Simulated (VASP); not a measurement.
A run of VASP 6.6.1:

File INCAR:

```
SYSTEM = AlNi
PREC = Accurate
ENCUT = 600
EDIFF = 1E-6
ISMEAR = 1
SIGMA = 0.1
LREAL = .FALSE.
LASPH = .TRUE.
NELM = 200
ALGO = Normal
ISIF = 2
LWAVE = .FALSE.
LCHARG = .TRUE.
ISPIN = 2
MAGMOM = 0 2
LORBIT = 11
LMAXMIX = 4
GGA = PS
LELF = .TRUE.
LVHAR = .TRUE.
NBANDS = 18
GGA_COMPAT = .FALSE.
```

Contents of KPOINTS:

```
Automatic mesh
0
G
  8 8 8
  0 0 0
```

The input POSCAR:

```
AlNi
1.0
    2.8810000000      0.0000000000      0.0000000000
    0.0000000000      2.8810000000      0.0000000000
    0.0000000000      0.0000000000      2.8810000000
Al Ni
1 1
Direct
    0.0000000000      0.0000000000      0.0000000000
    0.5000000000      0.5000000000      0.5000000000
```

Potentials or basis: VASP PAW PBE potentials, release 64 (Al, Ni).

Run with:

```console
$ cat potpaw_PBE.64/Al/POTCAR potpaw_PBE.64/Ni/POTCAR > POTCAR
$ mpirun -np 1 vasp_std > vasp.out
```

Hardware: 1 thread of Intel Xeon 8481C, with other jobs on the host.

Question: Estimate the wall time of this run.

Answer: Run time: 17 s on 1 thread of Intel Xeon 8481C, with other jobs on the host, peak memory 0.17 GiB. Counts: scf iterations 13, k points 35.
